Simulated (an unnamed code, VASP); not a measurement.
TiAl in VASP and in the unnamed code

```
Ti Al
1.0
     0.00000    3.01051    3.01051
     3.01051    0.00000    3.01051
     3.01051    3.01051    0.00000
Ti Al
1 1
Direct
  0.00000 0.00000 0.00000
  0.75000 0.75000 0.75000
```

Alike in both runs: functional PBE; k mesh 6 × 6 × 6; occupations gaussian, width 0.1 eV; no spin polarisation.

The unnamed code relaxed the structure, and its values are those at the end. VASP's run is a single point on that final structure, the one shown.

```csv
,VASP,unnamed code
version,VASP 6.6.1,unnamed code
potentials or method,"VASP PAW PBE potentials, release 64 (Ti_sv, Al)","scalar-relativistic, plane waves, PAW"
plane-wave cutoff (eV),520,420
valence electrons in the cell,15,15
```

|  | VASP | unnamed code | unnamed code less VASP |
| --- | --- | --- | --- |
| gap on the k mesh at the Fermi level (eV) | none | none | - |
| pressure (GPa) | -0.3 | 0.0 | +0.29 |

A gap of «none» marks a metal or a gap that the smearing closes.

How long it took:

- unnamed code: 8.2 s of wall time on 1 thread of an Intel Xeon 6975P-C (Granite Rapids), started by `dft run input.yaml --threads 1 --pin off --max-ram 2560MiB --backend cpu --events-out ev --progress --plain --runs-dir out`.

Each run was timed once on a shared host, so it is rough. The unnamed code's time covers its whole relaxation, of 9 steps. The unnamed code was a development build.
